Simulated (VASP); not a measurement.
**GeSe: single point with PBE**

GeSe:

```
Ge Se
1.0
    10.82000    0.00000    0.00000
     0.00000    3.85000    0.00000
     0.00000    0.00000    4.53200
Ge Se
4 4
Direct
  0.11998 0.25000 0.12167
  0.88002 0.75000 0.87833
  0.38002 0.75000 0.62167
  0.61998 0.25000 0.37833
  0.85367 0.25000 0.50016
  0.14633 0.75000 0.49984
  0.64633 0.75000 0.00016
  0.35367 0.25000 0.99984
```

This cell differs from its parent crystal: z stretched by +3 %, then relaxed in part.

| Item | Value |
| --- | --- |
| Program | VASP 6.6.1 |
| Task | single point |
| Functional | PBE |
| Potentials or basis | VASP PAW PBE potentials, release 64 (Ge_d, Se) |
| Cutoff | 500 eV |
| k mesh | 4 × 11 × 10 |
| Occupations | fermi-dirac, width 0.02 eV |
| Spin | no spin polarisation |
| Dipole correction | no |
| Further INCAR settings | ALGO = Normal; EDIFF = 1e-06; NBANDS = 50 |

```yaml
Pressure: 1.0 GPa
Largest_force: 0.033 eV/Å
Band_gap_on_the_k_mesh: 0.88 eV (least direct gap 1.03 eV)
```

Forces in eV/Å, atoms in the order of the input:
```
Ge  -0.029  0.000 -0.014
Ge   0.029  0.000  0.014
Ge   0.029  0.000 -0.014
Ge  -0.029  0.000  0.014
Se   0.012  0.000 -0.007
Se  -0.012  0.000  0.007
Se  -0.012  0.000 -0.007
Se   0.012  0.000  0.007
```

Stress tensor (GPa, compression positive):
```
1.48 0.00 0.00
0.00 0.87 0.00
0.00 0.00 0.61
```

Levels at points of the mesh, in eV from the valence-band top:
```csv
k point,band 36,band 37,band 38,band 39,band 40,band 41,band 42,band 43,band 44,band 45
"(0.00, 0.00, 0.00)",-1.77,-1.24,-0.87,-0.79,-0.09,0.94,2.55,2.67,2.69,2.95
"(0.50, 0.00, 0.00)",-1.97,-1.54,-1.54,-0.40,-0.40,2.32,2.32,2.50,2.50,3.49
"(0.00, 0.00, 0.50)",-1.22,-1.00,-1.00,-0.35,-0.35,1.26,1.26,2.07,2.07,2.31
"(0.50, 0.00, 0.50)",-1.80,-0.59,-0.59,-0.48,-0.48,1.32,1.32,2.07,2.07,2.38
```

It took 18 min on 1 thread of Oxide Virtual Turin-like Processor, on a shared host, peak memory 0.73 GiB.

Caveat: the cell differs from its parent crystal (z stretched by +3 %, then relaxed in part). A k mesh can miss the band edges.
